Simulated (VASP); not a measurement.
A run of VASP 6.6.1:

INCAR

```
PREC = Accurate ; ENCUT = 520
EDIFF = 1E-6 ; ISMEAR = 0
SIGMA = 0.05 ; LREAL = F
LASPH = T ; NELM = 120
ALGO = Normal ; ISIF = 2
LWAVE = F ; LCHARG = F
LDIPOL = T ; IDIPOL = 3
DIPOL = 0.5 0.5 0.377 ; GGA = PE
IVDW = 12 ; NBANDS = 16
GGA_COMPAT = F ; NELMDL = -8
```

KPOINTS

```
regular mesh
0
Gamma
  9 9 1
```

File POSCAR:

```
AlN
1.0
    3.1210849957      0.0000000000      0.0000000000
   -1.5605424979      2.7029388937      0.0000000000
    0.0000000000      0.0000000000     17.5000000000
Al N
2 2
Direct
    0.3333333333      0.6666666667      0.2571428571
    0.3333333333      0.6666666667      0.4971428571
    0.6666666667      0.3333333333      0.2571428571
    0.6666666667      0.3333333333      0.4971428571
```

Potentials or basis: VASP PAW PBE potentials, release 64 (Al, N).

The run is started by

```bash
$ cat potpaw_PBE.64/Al/POTCAR potpaw_PBE.64/N/POTCAR > POTCAR
$ mpirun -np 1 vasp_std > vasp.out
```

Hardware: 1 thread of Intel Xeon 8481C, with other jobs on the host.

**Question.** How long does it take, and how much memory?

**Answer.** Run time: 35 s on 1 thread of Intel Xeon 8481C (shared host), peak memory 0.27 GiB. Counts: scf iterations 23, k points 12.
